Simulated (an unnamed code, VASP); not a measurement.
## Two plane-wave programs on FeCo

```
Fe Co
1.0
     2.83828    0.00000    0.00000
     0.00000    2.83828    0.00000
     0.00000    0.00000    2.83828
Fe Co
1 1
Direct
  0.50000 0.50000 0.50000
  0.00000 0.00000 0.00000
```

Alike in both runs: functional r2SCAN; k mesh 14 × 14 × 14; occupations gaussian, width 0.1 eV; collinear spin.

The unnamed code relaxed the structure, and its values are those at the end. VASP's run is a single point on that final structure, the one shown.

```csv
,VASP,unnamed code
version,VASP 6.6.1,unnamed code
potentials or method,"VASP PAW PBE potentials, release 64 (Fe, Co)","scalar-relativistic, plane waves, PAW"
plane-wave cutoff (eV),660,500
valence electrons in the cell,17,33
```

The unnamed code gave:

```
gap on the k mesh at the Fermi level (eV)                     : none
pressure (GPa)                                                : 0.0
net moment per atom (μB)                                      : 2.41
size of the moment on the site where the two differ most (μB) : 1.96
```

Task: Which values does VASP return?

Result: gap on the k mesh at the Fermi level (eV): none; pressure (GPa): -0.5; net moment per atom (μB): 2.40; size of the moment on the site where the two differ most (μB): 1.88.

VASP's potentials were made for PBE, not for r2SCAN. Site moments also hang on the region over which each program counts them. A gap of «none» marks a metal or a gap that the smearing closes. The functional is the same, so the differences come from potentials, cutoffs and numerics. VASP's potentials hold 17 valence electrons a cell and the unnamed code's 33, so a difference there can come from the potentials and not from the codes.

Cost of the runs:

|  | unnamed code | VASP |
| --- | --- | --- |
| wall time | 129 s | not given |
| run on | 1 thread | 1 core |
| processor | Intel Xeon Platinum 8259CL (Skylake/Cascade Lake) | Intel Xeon Platinum 8259CL (Skylake/Cascade Lake) |
| launch command | `dft run input.yaml --threads 1 --pin off --max-ram 2560MiB --backend cpu --events-out ev --progress --plain --runs-dir out` | `mpirun -np 1 vasp_std > vasp.out` |

Each run was timed once on a host shared with other jobs, which can slow it. The unnamed code's time covers its whole relaxation, of 4 steps. The unnamed code was a development build.
